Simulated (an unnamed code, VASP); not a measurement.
# KBr: VASP beside the unnamed code

The input POSCAR:

```
KBr
1.0
    0.0000000000      3.4571250000      3.2925000000
    3.4571250000      0.0000000000      3.2925000000
    3.4571250000      3.4571250000      0.0000000000
K Br
1 1
Direct
    0.0000000000      0.0000000000      0.0000000000
    0.5000000000      0.5000000000      0.5000000000
```

INCAR.step1

```
  PREC = Accurate
  ENCUT = 520
  ISMEAR = 0
  SIGMA = 0.05
  LREAL = F
  LASPH = T
  NELM = 60
  NBANDS = 15
  GGA = PE
  ALGO = Normal
  EDIFF = 1E-4
  LWAVE = T
  LCHARG = F
```

File INCAR.step2:

```
  PREC = Accurate
  ENCUT = 520
  EDIFF = 1E-7
  ISMEAR = 0
  SIGMA = 0.05
  LREAL = F
  LASPH = T
  NELM = 60
  ALGO = Normal
  ISIF = 2
  LWAVE = F
  LCHARG = F
  METAGGA = R2SCAN
  LMIXTAU = T
  NBANDS = 15
  ISTART = 1
```

KPOINTS

```
Automatic mesh
0
Gamma
  6 6 6
```

Input for the unnamed code:

```yaml
crystal:
  lattice:
    - [0.0, 3.457125, 3.2925]
    - [3.457125, 0.0, 3.2925]
    - [3.457125, 3.457125, 0.0]
  atoms:
    - { symbol: K, position: [0.0, 0.0, 0.0] }
    - { symbol: Br, position: [0.5, 0.5, 0.5] }
basis:
  ecutwfc: 500
kpoints:
  mp_grid: { grid: [6, 6, 6] }
hamiltonian:
  xc: r2scan
scf:
  occupations: { method: gaussian, width: 0.05 }
output:
  forces: true
  stress: true
  eigenvalues: true
```

Change from the starting cell: strain +0.0500 x Voigt [1, 1, 0, 0, 0, 0], atoms carried along.

Alike in both runs: task single point; functional r2SCAN; k mesh 6 × 6 × 6; occupations gaussian, width 0.05 eV; no spin polarisation.

|  | VASP | unnamed code |
| --- | --- | --- |
| version | VASP 6.6.1 | unnamed code |
| potentials or method | VASP PAW PBE potentials, release 64 (K_sv, Br) | scalar-relativistic, plane waves, PAW |
| plane-wave cutoff (eV) | 520 | 500 |
| valence electrons in the cell | 16 | 16 |

|  | VASP | unnamed code | unnamed code less VASP |
| --- | --- | --- | --- |
| gap on the k mesh at the Fermi level (eV) | 4.83 | 4.82 | -0.002 |
| least direct gap on the mesh (eV) | 4.83 | 4.82 | -0.002 |
| pressure (GPa) | -1.0 | -1.0 | +0.01 |
| traceless stress, the component that is largest in VASP (GPa) | 0.77 | 0.76 | -0.008 |

VASP's potentials were made for PBE, not for r2SCAN. With one functional, cell and mesh, what is left measures potentials, basis and numerics.

How long it took:

- unnamed code: 5.4 s of wall time on 1 thread of an Arm Neoverse V1, started by `dft run input.yaml --threads 1 --pin off --max-ram 2560MiB --backend cpu --events-out ev --progress --plain --runs-dir out`.

Each time is that of a single run on a host shared with other jobs, which can slow it. A run may also have computed things that aren't shown. The unnamed code was a development build.
